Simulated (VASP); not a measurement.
# C2F in VASP: notebook

C2F is run at these levels: PBEsol; tasks: single point.

Program: VASP 6.6.1. These are calculated values, not measurements. Logs are shortened: lines on timing, memory, paths and dates and some standing lists are left out, and cuts for length are marked.

## 1. The cell of the first run

The cell holds a slab with vacuum, 12 atoms: a = 2.513 Å, b = 3.554 Å, c = 19.269 Å, α = 90.00°, β = 90.00°, γ = 90.00°.

## 2. Single point, PBEsol

INCAR reads:

```
SYSTEM = C2F
  ALGO = Normal
  EDIFF = 1E-6
  ENCUT = 520
  GGA = PS
  GGA_COMPAT = .FALSE.
  ISIF = 2
  ISMEAR = -1
  LASPH = .TRUE.
  LCHARG = .FALSE.
  LREAL = .FALSE.
  LWAVE = .FALSE.
  NBANDS = 42
  NELM = 120
  NELMDL = -8
  PREC = Accurate
  SIGMA = 0.05
```

KPOINTS reads:

```
k-points
0
G
  4 3 1
  0 0 0
```

POSCAR reads:

```
C2F
1.0
    1.7769010000     -1.7769010000      0.0000000000
    0.0000000000      0.0000000000      3.5538030000
  -13.6255070000    -13.6255070000      0.0000000000
C F
8 4
Direct
    0.9996980000      0.9768190000      0.3996170000
    0.9898070000      0.2602150000      0.6028360000
    0.0204920000      0.0083780000      0.5328730000
    0.0267580000      0.2468040000      0.4690410000
    0.4954640000      0.4769210000      0.5956330000
    0.5013160000      0.7643230000      0.5308020000
    0.5180860000      0.4967750000      0.4666060000
    0.4874510000      0.7380000000      0.4033570000
    0.0083870000      0.1804700000      0.3507120000
    0.0401970000      0.0348110000      0.6516830000
    0.4951320000      0.7171620000      0.6541770000
    0.4990910000      0.5474220000      0.3447100000
```

Potentials or basis: VASP PAW PBE potentials, release 64 (C, F).

Launch:

```
> cat potpaw_PBE.64/C/POTCAR potpaw_PBE.64/F/POTCAR > POTCAR
> mpirun -np 1 vasp_std > vasp.out
```

OUTCAR:

```text
SYSTEM = C2F
   EDIFF = 1E-6
   ENCUT = 520
   GGA = PS
   ISIF = 2
   ISMEAR = -1
   LASPH = .TRUE.
   LREAL = .FALSE.
   NELM = 120
   NELMDL = -8
   PREC = Accurate

 ion  position               nearest neighbor table
   1  1.000  0.977  0.400-   9 1.19   8 1.49   8 1.54   4 1.65
   2  0.990  0.260  0.603-  10 1.24   5 1.47   5 1.49   3 1.62
   3  0.020  0.008  0.533-   6 1.49   4 1.49   6 1.57   2 1.62
   4  0.027  0.247  0.469-   3 1.49   7 1.52   7 1.56   1 1.65
   5  0.495  0.477  0.596-  11 1.41   2 1.47   2 1.49   6 1.61
   6  0.501  0.764  0.531-   3 1.49   7 1.56   3 1.57   5 1.61
   7  0.518  0.497  0.467-   8 1.49   4 1.52   4 1.56   6 1.56
   8  0.487  0.738  0.403-  12 1.32   7 1.49   1 1.49   1 1.54
   9  0.008  0.180  0.351-   1 1.19  12 1.80  12 1.83
  10  0.040  0.035  0.652-   2 1.24  11 1.61  11 1.78
  11  0.495  0.717  0.654-   5 1.41  10 1.61  10 1.78
  12  0.499  0.547  0.345-   8 1.32   9 1.80   9 1.83

  LATTYP: Found a simple orthorhombic cell.
 ALAT       =     2.5129174932
 B/A-ratio  =     1.4142139603
 C/A-ratio  =     7.6681295131

  Lattice vectors:

 A1 = (   1.7769010000,  -1.7769010000,   0.0000000000)
 A2 = (   0.0000000000,   0.0000000000,   3.5538030000)
 A3 = ( -13.6255070000, -13.6255070000,   0.0000000000)

Analysis of symmetry for initial positions (statically):
=====================================================================
 Subroutine PRICEL returns:
 Original cell was already a primitive cell.

 Routine SETGRP: Setting up the symmetry group for a
 simple orthorhombic supercell.

 Subroutine GETGRP returns: Found  1 space group operations
 (whereof  1 operations were pure point group operations)
 out of a pool of  8 trial point group operations.

The static configuration has the point symmetry C_1 .

Analysis of symmetry for dynamics (positions and initial velocities):
=====================================================================
 Subroutine PRICEL returns:
 Original cell was already a primitive cell.

 Routine SETGRP: Setting up the symmetry group for a
 simple orthorhombic supercell.

 Subroutine GETGRP returns: Found  1 space group operations
 (whereof  1 operations were pure point group operations)
 out of a pool of  8 trial point group operations.

The dynamic configuration has the point symmetry C_1 .

 Subroutine INISYM returns: Found  1 space group operations
 (whereof  1 operations are pure point group operations),
 and found     1 'primitive' translations

----------------------------------------------------------------------------------------

                                     Primitive cell

  volume of cell :     172.0835

  direct lattice vectors                    reciprocal lattice vectors
     1.776901000 -1.776901000  0.000000000     0.281388777 -0.281388777  0.000000000
     0.000000000  0.000000000  3.553803000     0.000000000  0.000000000  0.281388698
   -13.625507000-13.625507000  0.000000000    -0.036695882 -0.036695882  0.000000000

  length of vectors
     2.512917493  3.553803000 19.269376794     0.397943825  0.281388698  0.051895814

  position of ions in fractional coordinates (direct lattice)
     0.999698000  0.976819000  0.399617000
     0.989807000  0.260215000  0.602836000
     0.020492000  0.008378000  0.532873000
     0.026758000  0.246804000  0.469041000
     0.495464000  0.476921000  0.595633000
     0.501316000  0.764323000  0.530802000
     0.518086000  0.496775000  0.466606000
     0.487451000  0.738000000  0.403357000
     0.008387000  0.180470000  0.350712000
     0.040197000  0.034811000  0.651683000
     0.495132000  0.717162000  0.654177000
     0.499091000  0.547422000  0.344710000

  ion indices of the primitive-cell ions
   primitive index   ion index
                 1           1
                 2           2
                 3           3
                 4           4
                 5           5
                 6           6
                 7           7
                 8           8
                 9           9
                10          10
                11          11
                12          12

----------------------------------------------------------------------------------------

 KPOINTS: k-points

Automatic generation of k-mesh.
 Grid dimensions read from file:
 generate k-points for:    4    3    1

 Generating k-lattice:

  Cartesian coordinates                     Fractional coordinates (reciprocal lattice)
     0.070347194 -0.070347194  0.000000000     0.250000000  0.000000000  0.000000000
     0.000000000  0.000000000  0.093796233     0.000000000  0.333333333  0.000000000
    -0.036695882 -0.036695882  0.000000000     0.000000000  0.000000000  1.000000000

  Length of vectors
     0.099485956  0.093796233  0.051895814

  Shift w.r.t. Gamma in fractional coordinates (k-lattice)
     0.000000000  0.000000000  0.000000000

 Subroutine IBZKPT returns following result:
 ===========================================

 Found      7 irreducible k-points:

 Following reciprocal coordinates:
            Coordinates               Weight
  0.000000  0.000000  0.000000      1.000000
  0.250000  0.000000  0.000000      2.000000
  0.500000  0.000000  0.000000      1.000000
  0.000000  0.333333  0.000000      2.000000
  0.250000  0.333333  0.000000      2.000000
  0.250000 -0.333333  0.000000      2.000000
  0.500000  0.333333  0.000000      2.000000
   k-points           NKPTS =      7   k-points in BZ     NKDIM =      7   number of bands    NBANDS=     42
   number of dos      NEDOS =    301   number of ions     NIONS =     12
   total plane-waves  NPLWV =  80640
   dimension x,y,z NGX =    20 NGY =   28 NGZ =  144
   dimension x,y,z NGXF=    40 NGYF=   56 NGZF=  288
   ions per type =               8   4
   NGX,Y,Z   is equivalent  to a cutoff of  13.23, 13.10, 12.42 a.u.
   NGXF,Y,Z  is equivalent  to a cutoff of  26.46, 26.20, 24.85 a.u.
 SYSTEM =  C2F
   PREC   = accura    normal or accurate (medium, high low for compatibility)
   ISTART =      0    job   : 0-new  1-cont  2-samecut
   ICHARG =      2    charge: 1-file 2-atom 10-const
   ISPIN  =      1    spin polarized calculation?
   LNONCOLLINEAR =      F non collinear calculations
   LSORBIT =      F    spin-orbit coupling
   LASPH  =      T    aspherical Exc in radial PAW
   ENCUT  =  520.0 eV  38.22 Ry    6.18 a.u.   4.67  6.61 35.83*2*pi/ulx,y,z
   NELM   =    120;   NELMIN=  2; NELMDL= -8     # of ELM steps
   EDIFF  = 0.1E-05   stopping-criterion for ELM
   LREAL  =      F    real-space projection
   EDIFFG = 0.1E-04   stopping-criterion for IOM
   NSW    =      0    number of steps for IOM
   IBRION =     -1    ionic relax: 0-MD 1-quasi-New 2-CG
   NFREE  =      0    steps in history (QN), initial steepest desc. (CG)
   ISIF   =      2    stress and relaxation
   ISYM   =      2    0-nonsym 1-usesym 2-fastsym
   POTIM  = 0.5000    time-step for ionic-motion
   TEBEG  =    0.0;   TEEND  =   0.0 temperature during run
   PSTRESS=    0.0 pullay stress
   NELECT =      60.0000    total number of electrons
   NUPDOWN=      -1.0000    fix difference up-down
   EMIN   =  10.00;   EMAX   =-10.00  energy-range for DOS
   EFERMI =   0.00;   METHOD = LEGACY
   ISMEAR =    -1;   SIGMA  =   0.05  broadening in eV -4-tet -1-fermi 0-gaus
   EFERMI_NEDOS =   21; number of points for ismear=-14 and -15
   IALGO  =     38    algorithm
   IMIX   =      4    mixing-type and parameters
     AMIX     =   0.40;   BMIX     =  1.00
     AMIX_MAG =   1.60;   BMIX_MAG =  1.00
  volume/ion in A,a.u.               =      14.34        96.77
  Fermi-wavevector in a.u.,A,eV,Ry     =   1.152247  2.177431 18.064083  1.327673
  Thomas-Fermi vector in A             =   2.288899
   LORBIT       =      0    0 simple, 1 ext, 2 COOP (PROOUT), +10 PAW based schemes
   GGA     = PS    functional components
   LHFCALC =     F    Hartree Fock is set to
   AEXX    =    0.0000 exact exchange contribution
   IVDW    =     0    specifies the selected vdW correction
   LEPSILON=     F    determine dielectric tensor
   LRPA    =     F    only Hartree local field effects (RPA)
 non-spin polarized calculation
  energy-cutoff  :      520.00
  volume of cell :      172.08
 maximum number of plane-waves:      4666
 NGX is ok and might be reduce to    20
   NGX =  9   NGY = 13   NGZ = 71

 number of electron      60.0000011 magnetization

 Free energy of the ion-electron system (eV)
  ---------------------------------------------------
  ext. energy  EPLUGINS =         0.00000000
  ---------------------------------------------------
  free energy    TOTEN  =       -82.52444526 eV

  energy without entropy =      -82.52444526  energy(sigma->0) =      -82.52444526

 E-fermi :   0.5137     XC(G=0):  -5.8691

 val. band max:       -0.6676635560   @ k =   0.0000   0.3333   0.0000
 cond. band min:       3.2234363396   @ k =   0.0000   0.0000   0.0000
 fundamental gap:      3.8910998956
 Fermi energy:         0.5137450907

 k-point     1 :       0.0000    0.0000    0.0000
  band No.  band energies     occupation
      1     -29.9468      2.00000
      2     -29.2979      2.00000
      3     -26.1359      2.00000
      4     -24.4785      2.00000
      5     -21.1476      2.00000
      6     -18.3576      2.00000
[... 34 lines left out ...]
     41       7.3830      0.00000
     42       8.4098      0.00000

 k-point     2 :       0.2500    0.0000    0.0000
  band No.  band energies     occupation
      1     -29.4378      2.00000
      2     -28.6941      2.00000
      3     -26.2750      2.00000
      4     -24.7674      2.00000
      5     -20.0333      2.00000
      6     -17.3422      2.00000
[... 214 lines left out ...]
     41       9.7349      0.00000
     42      10.6147      0.00000

 k-point     7 :       0.5000    0.3333    0.0000
  band No.  band energies     occupation
      1     -28.7045      2.00000
      2     -27.7567      2.00000
      3     -26.5278      2.00000
      4     -25.2907      2.00000
      5     -16.2606      2.00000
      6     -15.9258      2.00000
[... 34 lines left out ...]
     41      11.1771      0.00000
     42      11.9321      0.00000

------------------------ aborting loop because EDIFF is reached ----------------------------------------

  FORCE on cell =-STRESS in cart. coord.  units (eV):
  Direction    XX          YY          ZZ          XY          YZ          ZX
  --------------------------------------------------------------------------------------
  -------------------------------------------------------------------------------------
  Total       25.3081656     25.8010793     42.3830455     -7.1247539     10.6496968      4.0695389
  in kB      235.6307692    240.2200246    394.6058276    -66.3347660     99.1536204     37.8892961
  external PRESSURE =     290.1522071 kB  Pullay stress =       0.0000000 kB

 VOLUME and BASIS-vectors are now :
 -----------------------------------------------------------------------------
  energy-cutoff  :      520.00
  volume of cell :      172.08
      direct lattice vectors                 reciprocal lattice vectors
     1.776901000 -1.776901000  0.000000000     0.281388777 -0.281388777  0.000000000
     0.000000000  0.000000000  3.553803000     0.000000000  0.000000000  0.281388698
   -13.625507000-13.625507000  0.000000000    -0.036695882 -0.036695882  0.000000000

 POSITION                                       TOTAL-FORCE (eV/Angst)
 -----------------------------------------------------------------------------------
     -3.66862     -7.22135      3.47142        -7.865190     -7.052332     -3.982629
     -6.45516     -9.97274      0.92475         5.870150      4.288553      0.999850
     -7.22425     -7.29708      0.02977        -1.417988      1.169554     -0.656382
     -6.34338     -6.43847      0.87709        -0.090141      1.546512      0.226369
     -7.23541     -8.99619      1.69488        -0.836578     -0.214659      3.786241
     -6.34166     -8.12324      2.71625         0.317512     -1.964563     -2.176593
     -5.43716     -7.27833      1.76544        -0.630758     -0.269928     -0.432191
     -4.62979     -6.36210      2.62271         0.225433     -1.878656      1.320242
     -4.76373     -4.79353      0.64135         6.002322      6.464200     -1.624283
     -8.80809     -8.95094      0.12371        -6.369017     -0.887315      9.720758
     -8.03369     -9.79329      2.54865         2.102219     -3.335340    -13.017860
     -3.81001     -5.58368      1.94543         2.692036      2.133974      5.836479
 -----------------------------------------------------------------------------------
    total drift:                                0.000499     -0.000797     -0.000242

  FREE ENERGIE OF THE ION-ELECTRON SYSTEM (eV)
  ---------------------------------------------------
  free  energy   TOTEN  =       -82.5244452598 eV

  energy  without entropy=      -82.5244452598  energy(sigma->0) =      -82.52444526
```

It took 69 s on 1 thread of Intel Xeon 8481C, shared host; peak memory 0.27 GiB.

Results:

* Free energy: -82.5244 eV
* Largest force: 13.602 eV/Å
* Band gap on the k mesh: 3.89 eV (least direct gap 4.37 eV)

Forces on the atoms (eV/Å):
```
C    -7.865  -7.052  -3.983
C     5.870   4.289   1.000
C    -1.418   1.170  -0.656
C    -0.090   1.547   0.226
C    -0.837  -0.215   3.786
C     0.318  -1.965  -2.177
C    -0.631  -0.270  -0.432
C     0.225  -1.879   1.320
F     6.002   6.464  -1.624
F    -6.369  -0.887   9.721
F     2.102  -3.335 -13.018
F     2.692   2.134   5.836
```

Levels at points of the mesh, in eV from the valence-band top:
| k point | band 26 | band 27 | band 28 | band 29 | band 30 | band 31 | band 32 | band 33 | band 34 | band 35 |
| --- | --- | --- | --- | --- | --- | --- | --- | --- | --- | --- |
| (0.00, 0.00, 0.00) | -2.08 | -1.81 | -1.29 | -1.11 | -0.48 | 3.89 | 4.84 | 5.31 | 5.91 | 6.33 |
| (0.50, 0.00, 0.00) | -4.23 | -1.90 | -1.75 | -1.15 | -0.62 | 5.27 | 5.66 | 5.84 | 6.24 | 7.84 |

Caveat: the k points lie up to 0.63 Å⁻¹ apart; there is no dipole correction, which matters where the two faces differ; the PAW data sets were made with another functional, which shifts forces and pressure a little.

(Part 1 of 2 ends here.)
